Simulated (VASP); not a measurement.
Here is a VASP 6.6.1 calculation.

File INCAR:

```
SYSTEM = Cd16Te15
PREC = Accurate
ENCUT = 400
EDIFF = 1E-6
ISMEAR = -1
SIGMA = 0.01
LREAL = Auto
LASPH = .TRUE.
NELM = 120
ALGO = Normal
ISIF = 2
LWAVE = .FALSE.
LCHARG = .TRUE.
GGA = CA
LELF = .TRUE.
LVHAR = .TRUE.
NBANDS = 162
GGA_COMPAT = .FALSE.
```

KPOINTS

```
Automatic mesh
0
Gamma
  1 1 1
  0.25 0.25 0.25
```

File POSCAR:

```
Cd16Te15
1.0
   -6.5562488700      6.5562488700     -6.5562488700
    6.5562488700      6.5562488700      6.5562488700
    6.5562488700     -6.5562488700     -6.5562488700
Cd Te
16 15
Direct
   -0.0095281200      0.0086065900     -0.0622320600
   -0.0184570300      0.1568608200      0.7542791700
   -0.0060917400      0.4887526700      0.4972120100
   -0.0058719000      0.7491384800      0.2397594200
    0.2933549500      0.0014373600      0.7499884900
    0.2407775300      0.2555183400      0.4947613900
    0.2570838700      0.5020752500      0.2466300700
    0.2436952400      0.7428339300      0.0028768500
    0.5052294700      0.0086812100      0.5024235300
    0.4990015300      0.2562819000      0.2578248700
    0.4945175100      0.5091487300      0.0032219500
    0.5037887200      0.7520798400      0.7532403500
    0.7615153100      0.0084038800      0.2539139900
    0.7521118500      0.2534488600     -0.0019541600
    0.7594115500      0.5027273200      0.7528002800
    0.7799817400      0.7933865000      0.5384398700
   -0.2447648200     -0.4829920200      0.5048698900
   -0.0007788600      0.2456933500      0.5227289100
    0.0046461300      0.5041749100      0.2526617300
    0.0003964400      0.7694370500     -0.0058038400
    0.2474418800      0.0028930600      0.4933665200
    0.2362927200      0.2402809200      0.2340289900
    0.2281773800      0.4767960700     -0.0199101300
    0.2473045500      0.7442855200      0.7502292500
    0.5018682300      0.0010769300      0.2468780400
    0.5038639100      0.2592667100      0.0067102800
    0.5024640300      0.4990416100      0.7496088100
    0.5055217800      0.7567086100      0.5034975000
    0.7579886200      0.0040567300     -0.0014861800
    0.7631533400      0.2505723600      0.7508167400
    0.7531722100      0.7564068200      0.2615989600
```

Potentials or basis: VASP PAW LDA potentials, release 64 (Cd, Te).

Run with:

```console
$ cat potpaw_LDA.64/Cd/POTCAR potpaw_LDA.64/Te/POTCAR > POTCAR
$ mpirun -np 1 vasp_std > vasp.out
```

(1) Estimate the pressure.

(2) Estimate the band gap on the k mesh.

(3) What does it give for the largest force?

Answers

(1) -3.8 GPa.

(2) 1.57 eV.

(3) 0.214 eV/Å.

Caveat: the k points lie up to 0.68 Å⁻¹ apart; spin-orbit coupling is left out, which moves the levels of the heavy elements.

Timing: the LDA single point behind this (31 atoms in its input) needed 10 min (wall time) on one MPI rank of Intel Xeon 8259CL. The host was shared, so the time is rough.
